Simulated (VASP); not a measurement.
# TiB2 (P6/mmm) in VASP: a series of runs, part 3 of 3

VASP 6.6.1.

**5. Vibrations by perturbation theory, PBEsol**

Contents of INCAR:

```
ALGO = Normal
EDIFF = 1E-8
ENCUT = 520
GGA = PS
IBRION = 8
ISIF = 2
ISMEAR = -1
LASPH = T
LCHARG = F
LREAL = F
LWAVE = F
NELM = 100
NSW = 1
PREC = Accurate
SIGMA = 0.05
```

Contents of KPOINTS:

```
k-points
0
Gamma
  8 8 8
```

Contents of POSCAR:

```
TiB2
1.0
    3.0292000000      0.0000000000      0.0000000000
   -1.5146000000      2.6233641531      0.0000000000
    0.0000000000      0.0000000000      3.2284000000
Ti B
1 2
Direct
    0.0000000000      0.0000000000      0.0000000000
    0.6666666667      0.3333333333      0.5000000000
    0.3333333333      0.6666666667      0.5000000000
```

Potentials or basis: VASP PAW PBE potentials, release 64 (Ti_sv, B).

Launch:

```bash
$ cat potpaw_PBE.64/Ti_sv/POTCAR potpaw_PBE.64/B/POTCAR > POTCAR
$ mpirun -np 1 vasp_std > vasp.out
```

OUTCAR:

```text
EDIFF = 1E-8
   ENCUT = 520
   GGA = PS
   IBRION = 8
   ISIF = 2
   ISMEAR = -1
   LASPH = T
   LREAL = F
   NELM = 100
   NSW = 1
   PREC = Accurate

 ion  position               nearest neighbor table
   1  0.000  0.000  0.000-   2 2.38   3 2.38   2 2.38   3 2.38   3 2.38   3 2.38   2 2.38   2 2.38
                             2 2.38   2 2.38   3 2.38   3 2.38
   2  0.667  0.333  0.500-   3 1.75   3 1.75   3 1.75   1 2.38   1 2.38   1 2.38   1 2.38   1 2.38
                             1 2.38
   3  0.333  0.667  0.500-   2 1.75   2 1.75   2 1.75   1 2.38   1 2.38   1 2.38   1 2.38   1 2.38
                             1 2.38

  LATTYP: Found a hexagonal cell.
 ALAT       =     3.0292000000
 C/A-ratio  =     1.0657599366

  Lattice vectors:

 A1 = (   3.0292000000,   0.0000000000,   0.0000000000)
 A2 = (  -1.5146000000,   2.6233641531,   0.0000000000)
 A3 = (   0.0000000000,   0.0000000000,   3.2284000000)

Analysis of symmetry for initial positions (statically):
=====================================================================
 Subroutine PRICEL returns:
 Original cell was already a primitive cell.

 Routine SETGRP: Setting up the symmetry group for a
 hexagonal supercell.

 Subroutine GETGRP returns: Found 24 space group operations
 (whereof 24 operations were pure point group operations)
 out of a pool of 24 trial point group operations.

The static configuration has the point symmetry D_6h.

Analysis of symmetry for dynamics (positions and initial velocities):
=====================================================================
 Subroutine PRICEL returns:
 Original cell was already a primitive cell.

 Routine SETGRP: Setting up the symmetry group for a
 hexagonal supercell.

 Subroutine GETGRP returns: Found 24 space group operations
 (whereof 24 operations were pure point group operations)
 out of a pool of 24 trial point group operations.

The dynamic configuration has the point symmetry D_6h.

 Subroutine INISYM returns: Found 24 space group operations
 (whereof 24 operations are pure point group operations),
 and found     1 'primitive' translations

----------------------------------------------------------------------------------------

                                     Primitive cell

  volume of cell :      25.6551

  direct lattice vectors                    reciprocal lattice vectors
     3.029200000  0.000000000  0.000000000     0.330120164  0.190594965  0.000000000
    -1.514600000  2.623364153  0.000000000     0.000000000  0.381189931  0.000000000
     0.000000000  0.000000000  3.228400000     0.000000000  0.000000000  0.309750960

  length of vectors
     3.029200000  3.029200000  3.228400000     0.381189931  0.381189931  0.309750960

[... 519 lines left out ...]
     11      11.9750      0.00000
     12      13.2464      0.00000
     13      14.2224      0.00000

 [... further k-points ...]
[... 5 lines left out ...]
  --------------------------------------------------------------------------------------
  -------------------------------------------------------------------------------------
  Total       -0.5778016     -0.5778016     -1.1594169      0.0000000     -0.0000000      0.0000000
  in kB      -36.0840671    -36.0840671    -72.4062965      0.0000000     -0.0000000      0.0000000
  external PRESSURE =     -48.1914769 kB  Pullay stress =       0.0000000 kB

 VOLUME and BASIS-vectors are now :
 -----------------------------------------------------------------------------
  energy-cutoff  :      520.00
  volume of cell :       25.66
      direct lattice vectors                 reciprocal lattice vectors
     3.029200000  0.000000000  0.000000000     0.330120164  0.190594965  0.000000000
    -1.514600000  2.623364153  0.000000000     0.000000000  0.381189931  0.000000000
     0.000000000  0.000000000  3.228400000     0.000000000  0.000000000  0.309750960

 POSITION                                       TOTAL-FORCE (eV/Angst)
 -----------------------------------------------------------------------------------
      0.00000      0.00000      0.00000        -0.000000      0.000000      0.000000
      1.51460      0.87445      1.61420        -0.000000      0.000000      0.000000
     -0.00000      1.74891      1.61420         0.000000     -0.000000     -0.000000
 -----------------------------------------------------------------------------------
    total drift:                               -0.000000      0.000000      0.000000

  FREE ENERGIE OF THE ION-ELECTRON SYSTEM (eV)
  ---------------------------------------------------
  free  energy   TOTEN  =       -25.7866684897 eV

  energy  without entropy=      -25.7843015517  energy(sigma->0) =      -25.78548502

[... ionic steps 2 to 3 ...]

--------------------------------------- Ionic step        4  -------------------------------------------

------------------------ aborting loop because EDIFF is reached ----------------------------------------
[... 11 lines left out ...]
[... ionic steps 8 to 8 ...]

--------------------------------------- Ionic step        9  -------------------------------------------

 Free energy of the ion-electron system (eV)
  ---------------------------------------------------
  ---------------------------------------------------
  free energy    TOTEN  =        -0.04458942 eV

  energy without entropy =       -0.04458941

------------------------ aborting loop because EDIFF is reached ----------------------------------------

 INTERNAL STRAIN TENSOR  FOR ION    2  DIRECTION 3   (eV/Angst):
 -----------------------------------------------------------------------------
    -0.00572 -0.00000  0.00000
     0.00000 -0.00572 -0.00000
     0.00000  0.00000  0.00799

 INTERNAL STRAIN TENSOR FOR ION    3 for displacements in x,y,z  (eV/Angst):
          X           Y           Z          XY          YZ          ZX
  --------------------------------------------------------------------------------
  x     0.00000    -0.00000     0.00000    -3.63537     0.00000     0.00000
  y    -3.63537     3.63537     0.00000     0.00000     0.00000     0.00000
  z     0.00000     0.00000     0.00000     0.00000     0.00000     0.00000

 SECOND DERIVATIVES (NOT SYMMETRIZED)
 ------------------------------------
               1X          1Y          1Z          2X          2Y          2Z          3X          3Y          3Z
  1X   -14.287403    0.000000    0.000000    7.143701    0.000000    0.000000    7.143701    0.000000    0.000000
  1Y     0.000000  -14.287403    0.000000    0.000000    7.143701    0.000000    0.000000    7.143701    0.000000
  1Z     0.000000    0.000000  -13.794607    0.000000   -0.000000    6.897303    0.000000   -0.000000    6.897303
  2X     7.137224    0.000000    0.000000  -19.261445    0.000000    0.000000   12.124221   -0.000000    0.000000
  2Y     0.000000    7.137224    0.000000    0.000000  -19.261445    0.000000    0.000000   12.124221    0.000000
  2Z     0.000000    0.000000    6.880973    0.000000   -0.000000   -9.418312    0.000000   -0.000000    2.537339
  3X     7.137224    0.000000    0.000000   12.124221   -0.000000    0.000000  -19.261445    0.000000    0.000000
  3Y     0.000000    7.137224    0.000000    0.000000   12.124221    0.000000    0.000000  -19.261445    0.000000
  3Z     0.000000    0.000000    6.880973    0.000000   -0.000000    2.537339    0.000000   -0.000000   -9.418312

 Eigenvectors and eigenvalues of the dynamical matrix
 ----------------------------------------------------

   1 f  =   26.636887 THz   167.364495 2PiTHz  888.510898 cm-1   110.161262 meV
             X         Y         Z           dx          dy          dz
      0.000000  0.000000  0.000000     0.000000   -0.000000    0.000000
      1.514600  0.874455  1.614200    -0.707107   -0.000001   -0.000000
     -0.000000  1.748909  1.614200     0.707107    0.000001    0.000000
[... 43 lines left out ...]
   9 f/i=    0.008252 THz     0.051849 2PiTHz    0.275256 cm-1     0.034127 meV
             X         Y         Z           dx          dy          dz
      0.000000  0.000000  0.000000     0.000000    0.000000   -0.829694
      1.514600  0.874455  1.614200     0.000000    0.000000   -0.394720
     -0.000000  1.748909  1.614200     0.000000    0.000000   -0.394720

--------------------------------------------------------------------------------------------------------

 ELASTIC MODULI CONTR FROM IONIC RELAXATION (kBar)
 Direction    XX          YY          ZZ          XY          YZ          ZX
 --------------------------------------------------------------------------------
 XX         -52.5935     52.5935      0.0000      0.0000      0.0000      0.0000
 YY          52.5935    -52.5935     -0.0000     -0.0000      0.0000      0.0000
 ZZ           0.0000     -0.0000     -0.0000     -0.0000      0.0000      0.0000
 XY           0.0000     -0.0000     -0.0000    -52.5935      0.0000      0.0000
 YZ           0.0000      0.0000      0.0000      0.0000      0.0000      0.0000
 ZX           0.0000      0.0000      0.0000      0.0000      0.0000      0.0000
 --------------------------------------------------------------------------------
```

stdout:

```text
POSCAR found type information on POSCAR TiB
 POSCAR found :  2 types and       3 ions
 scaLAPACK will be used
 -----------------------------------------------------------------------------
|                                                                             |
|                                                                             |
|     You enforced a specific xc type in the INCAR file but a different       |
|     I HOPE YOU KNOW WHAT YOU ARE DOING!                                     |
|                                                                             |
 -----------------------------------------------------------------------------

 LDA part: xc-table for (Slater+PW92), standard interpolation
 POSCAR, INCAR and KPOINTS ok, starting setup
 FFT: planning ... GRIDC
 FFT: planning ... GRID_SOFT
 FFT: planning ... GRID
 WAVECAR not read
 entering main loop
 Linear response reoptimize wavefunctions to high precision
 Linear response DOF=           4
 Linear response progress:
 first order change of Fermi-energy   0.83478E-03
 force on displaced ion       1 direction 1 : -14.287   0.000   0.000
 Linear response progress:
 first order change of Fermi-energy   0.23913E-02
 force on displaced ion       1 direction 3 :  -0.000   0.000 -13.795
 Linear response progress:
 first order change of Fermi-energy   0.10536E-03
 force on displaced ion       2 direction 1 : -19.261   0.000   0.000
 Linear response progress:
 first order change of Fermi-energy  -0.31704E-03
 force on displaced ion       2 direction 3 :  -0.000   0.000  -9.418
 Linear response finished
```

Wall time 3 min (1 thread of Intel Xeon Platinum 8488C (Sapphire Rapids), shared host); peak memory 0.27 GiB.

Results:

| Property | Result |
| --- | --- |
| Highest phonon frequency at Γ, LO-TO splitting left out | 889 cm⁻¹ |

Phonon frequencies in cm⁻¹ (negative: imaginary):
| q point | frequencies |
| --- | --- |
| (0.000, 0.000, 0.000) | 0 0 0 501 511 511 548 889 889 |

Caveat: the cell wasn't relaxed at this level first, which shifts response properties; the PAW data sets were made with another functional, which shifts forces and pressure a little.

**6. Elastic constants, PBEsol**

Contents of INCAR:

```
  PREC = Accurate
  ENCUT = 600
  EDIFF = 1E-8
  ISMEAR = -1
  SIGMA = 0.05
  LREAL = False
  LASPH = True
  NELM = 80
  ALGO = Normal
  ISIF = 3
  LWAVE = False
  LCHARG = False
  GGA = PS
  IBRION = 6
  NFREE = 2
  POTIM = 0.015
  NSW = 1
```

Contents of KPOINTS:

```
Automatic mesh
0
Gamma
  8 8 8
```

POSCAR is that of step 5.

Potentials or basis: VASP PAW PBE potentials, release 64 (Ti_sv, B).

Launch:

```bash
$ cat potpaw_PBE.64/Ti_sv/POTCAR potpaw_PBE.64/B/POTCAR > POTCAR
$ mpirun -np 1 vasp_std > vasp.out
```

OUTCAR:

```text
PREC = Accurate
   ENCUT = 600
   EDIFF = 1E-8
   ISMEAR = -1
   LREAL = False
   LASPH = True
   NELM = 80
   ISIF = 3
   GGA = PS
   IBRION = 6
   NFREE = 2
   POTIM = 0.015
   NSW = 1

 ion  position               nearest neighbor table
   1  0.000  0.000  0.000-   2 2.38   3 2.38   2 2.38   3 2.38   3 2.38   3 2.38   2 2.38   2 2.38
                             2 2.38   2 2.38   3 2.38   3 2.38
   2  0.667  0.333  0.500-   3 1.75   3 1.75   3 1.75   1 2.38   1 2.38   1 2.38   1 2.38   1 2.38
                             1 2.38
   3  0.333  0.667  0.500-   2 1.75   2 1.75   2 1.75   1 2.38   1 2.38   1 2.38   1 2.38   1 2.38
                             1 2.38

  LATTYP: Found a hexagonal cell.
 ALAT       =     3.0292000000
 C/A-ratio  =     1.0657599366

  Lattice vectors:

[... 1213 lines left out ...]
  y     0.00000     0.00000     0.00000     0.00000     0.00000     0.00000
  z     0.00000     0.00000     0.00000     0.00000     0.00000     0.00000

 INTERNAL STRAIN TENSOR FOR ION    3 for displacements in x,y,z  (eV/Angst):
          X           Y           Z          XY          YZ          ZX
  --------------------------------------------------------------------------------
  x     0.00000    -0.00000     0.00000    -3.71469     0.00000     0.00000
  y    -3.71469     3.71469     0.00000    -0.00000     0.00000     0.00000
  z     0.00000     0.00000     0.00000     0.00000     0.00000     0.00000

 Eigenvectors and eigenvalues of the dynamical matrix
 ----------------------------------------------------

   1 f  =   26.633113 THz   167.340782 2PiTHz  888.385013 cm-1   110.145654 meV
             X         Y         Z           dx          dy          dz
      0.000000  0.000000  0.000000    -0.000000   -0.000000    0.000000
      1.514600  0.874455  1.614200    -0.707107   -0.000001   -0.000000
     -0.000000  1.748909  1.614200     0.707107    0.000001    0.000000
[... 43 lines left out ...]
   9 f/i=    0.003833 THz     0.024086 2PiTHz    0.127867 cm-1     0.015854 meV
             X         Y         Z           dx          dy          dz
      0.000000  0.000000  0.000000     0.000000   -0.000000   -0.829858
      1.514600  0.874455  1.614200     0.000000   -0.000000   -0.394547
     -0.000000  1.748909  1.614200     0.000000   -0.000000   -0.394547

--------------------------------------------------------------------------------------------------------

 ELASTIC MODULI CONTR FROM IONIC RELAXATION (kBar)
 Direction    XX          YY          ZZ          XY          YZ          ZX
 --------------------------------------------------------------------------------
 XX         -54.9294     54.9294      0.0000     -0.0000      0.0000      0.0000
 YY          54.9294    -54.9294     -0.0000      0.0000      0.0000      0.0000
 ZZ           0.0000     -0.0000     -0.0000      0.0000      0.0000      0.0000
 XY          -0.0000      0.0000      0.0000    -54.9294      0.0000      0.0000
 YZ           0.0000      0.0000      0.0000      0.0000      0.0000      0.0000
 ZX           0.0000      0.0000      0.0000      0.0000      0.0000      0.0000
 --------------------------------------------------------------------------------

 TOTAL ELASTIC MODULI (kBar)
 Direction    XX          YY          ZZ          XY          YZ          ZX
 --------------------------------------------------------------------------------
 XX        6499.7487    674.3529    975.0597     -0.0000     -0.0000      0.0000
 YY         674.3529   6499.7487    975.0597      0.0000      0.0000     -0.0000
 ZZ         975.0597    975.0597   4491.6977      0.0000      0.0000     -0.0000
 XY          -0.0000      0.0000      0.0000   2912.6979      0.0000      0.0000
 YZ          -0.0000      0.0000      0.0000     -0.0000   2588.2997      0.0000
 ZX           0.0000     -0.0000     -0.0000      0.0000      0.0000   2588.2993
 --------------------------------------------------------------------------------
```

stdout:

```text
POSCAR found type information on POSCAR TiB
 POSCAR found :  2 types and       3 ions
 scaLAPACK will be used
 -----------------------------------------------------------------------------
|                                                                             |
|                                                                             |
|     You enforced a specific xc type in the INCAR file but a different       |
|     I HOPE YOU KNOW WHAT YOU ARE DOING!                                     |
[... 40 lines left out ...]
 Finite differences progress:
 bond charge predicted
 Finite differences progress:
 bond charge predicted
 Finite differences progress:
 bond charge predicted
 Finite differences progress:
 bond charge predicted
 Finite differences progress:
 bond charge predicted
 Finite differences progress:
 bond charge predicted
 Finite differences progress:
```

Wall time 5.2 min (1 thread of Intel Xeon Platinum 8488C (Sapphire Rapids), shared host); peak memory 0.26 GiB.

Results:

```
Voigt bulk modulus                                      : 248 GPa
Highest phonon frequency at Γ, LO-TO splitting left out : 888 cm⁻¹
```

Phonon frequencies in cm⁻¹ (negative: imaginary):
```csv
q point,frequencies
"(0.000, 0.000, 0.000)",0 0 0 501 510 510 549 888 888
```

Elastic tensor in Voigt notation (GPa, in the Cartesian axes of the cell as first typed):
```
646  64  92   0   0   0
 64 646  92   0   0   0
 92  92 442   0   0   0
  0   0   0 259   0   0
  0   0   0   0 259   0
  0   0   0   0   0 291
```

Clamped-ion elastic tensor (GPa):
```
652  58  92   0   0   0
 58 652  92   0   0   0
 92  92 442   0   0   0
  0   0   0 259   0   0
  0   0   0   0 259   0
  0   0   0   0   0 297
```

Note on the elastic constants: the pressures along x, y and z are −3.6, −3.6 and −7.3 GPa, from the first "in kB" line of OUTCAR. That line isn't among those quoted here. VASP's IBRION = 6 tables leave the pressure out of the nine constants of the upper-left block (C11, C12, …, C33). This is a convention, and it matters only for a stressed cell: the moduli and the test of stability need the slopes of stress against strain, which include it. So each of those nine had the mean of the pressures along its two axes added, and the others, such as C44, are unchanged. For a stress that isn't hydrostatic this is approximate, and the constants may still be off by about 3.6 GPa. That makes C11 646 GPa in place of 650, and the Voigt bulk modulus 248 GPa in place of 253. The table in the OUTCAR excerpt is as VASP printed it.

Caveat: the cell is under stress, which shifts elastic constants; the PAW data sets were made with another functional, which shifts forces and pressure a little.
